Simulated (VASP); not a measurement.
Wanted: the native input for a VASP 6.6.1 run.

| Property | Result |
| --- | --- |
| Task | single point |
| Functional | PBE |
| Potentials or basis | VASP PAW PBE potentials, release 64 (Sn_d, Ge_d, O) |
| Cutoff | 520 eV |
| k mesh | 8 × 8 × 4 |
| Occupations | gaussian, width 0.02 eV |
| Spin | no spin polarisation |
| Dipole correction | no |
| Further INCAR settings | ALGO = Normal; EDIFF = 1e-06; NBANDS = 50 |

The structure of Sn3GeO4 lies in POSCAR:

```
Sn3GeO4
1.0
    3.7978084759      0.0000000000      0.0000000000
    0.0000000000      3.7978084759      0.0000000000
    0.0000000000      0.0000000000      9.6655284218
Sn Ge O
3 1 4
Direct
    0.5000000000      0.5000000000      0.1269894977
    0.5000000000      0.5000000000      0.6123719524
    0.0000000000      0.0000000000      0.8826316418
    0.0000000000      0.0000000000      0.3896947958
    0.0000000000      0.5000000000      0.0040963619
    0.0000000000      0.5000000000      0.4900591943
    0.5000000000      0.0000000000      0.0040963619
    0.5000000000      0.0000000000      0.4900591943
```

These files were run (other wordings do the same):

INCAR

```
ALGO = Normal ; EDIFF = 1E-6
ENCUT = 520 ; GGA = PE
ISIF = 2 ; ISMEAR = 0
LASPH = T ; LCHARG = F
LREAL = F ; LWAVE = F
NBANDS = 50 ; NELM = 100
PREC = Accurate ; SIGMA = 0.02
```

KPOINTS

```
k-points
0
Gamma
  8 8 4
```

Potentials or basis: VASP PAW PBE potentials, release 64 (Sn_d, Ge_d, O).

Run with:

```bash
$ cat potpaw_PBE.64/Sn_d/POTCAR potpaw_PBE.64/Ge_d/POTCAR potpaw_PBE.64/O/POTCAR > POTCAR
$ mpirun -np 1 vasp_std > vasp.out
```

It gave:

| Property | Result |
| --- | --- |
| Pressure | 0.9 GPa |
| Largest force | 0.091 eV/Å |
| Band gap on the k mesh | 0.61 eV (least direct gap 1.60 eV) |

Caveat: spin-orbit coupling is left out, which moves the levels of the heavy elements.

It took 6.4 min on 1 thread of Intel(R) Xeon(R) Platinum 8259CL CPU @ 2.50GHz (Skylake/Cascade Lake), on a shared host, peak memory 0.39 GiB.
